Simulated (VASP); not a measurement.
A run of VASP 6.6.1 is set up as follows.

The input INCAR:

```
SYSTEM = SiRu2
ALGO = Normal
EDIFF = 1E-7
ENCUT = 520
GGA = PE
ISIF = 2
ISMEAR = 0
LASPH = .TRUE.
LCHARG = .FALSE.
LREAL = .FALSE.
LWAVE = .FALSE.
NBANDS = 41
NELM = 60
PREC = Accurate
SIGMA = 0.1
```

KPOINTS

```
k-points
0
G
  4 4 4
  0 0 0
```

The input POSCAR:

```
SiRu2
1.0
    4.5400512000      0.0000000000      0.0000000000
    0.0000000000      4.5400512000      0.0000000000
    0.0000000000      0.0000000000      4.8461677900
Si Ru
2 4
Direct
    0.5000000000      0.5000000000      0.2500000000
    0.5000000000      0.5000000000      0.7500000000
    0.7662541300      0.7662541300      0.5000000000
    0.2337458700      0.2337458700      0.5000000000
    0.2337458700      0.7662541300      0.0000000000
    0.7662541300      0.2337458700      0.0000000000
```

Potentials or basis: VASP PAW PBE potentials, release 64 (Si, Ru_pv).

Launch:

```bash
$ cat potpaw_PBE.64/Si/POTCAR potpaw_PBE.64/Ru_pv/POTCAR > POTCAR
$ mpirun -np 1 vasp_std > vasp.out
```

**Question.** What does it give for the largest force?

**Answer.** 6.898 eV/Å.

**Question.** What does it give for the band gap on the k mesh?

**Answer.** Zero (bands 32 and 33 overlap by 0.34 eV).

**Question.** Predict the pressure.

**Answer.** 16.9 GPa.

Forces in eV/Å, atoms in the order of the input:
```
Si   0.000  0.000  0.000
Si   0.000  0.000  0.000
Ru   4.878  4.878  0.000
Ru  -4.878 -4.878  0.000
Ru  -4.878  4.878  0.000
Ru   4.878 -4.878  0.000
```

Caveat: the cell stands under pressure; forces of over 1 eV/Å act on the atoms, so gaps and moduli don't describe the material at rest.

The PBE single point behind this (6 atoms in its input) took 89 s (wall time) on one MPI rank of Intel Xeon 8259CL. The host was shared with other jobs.
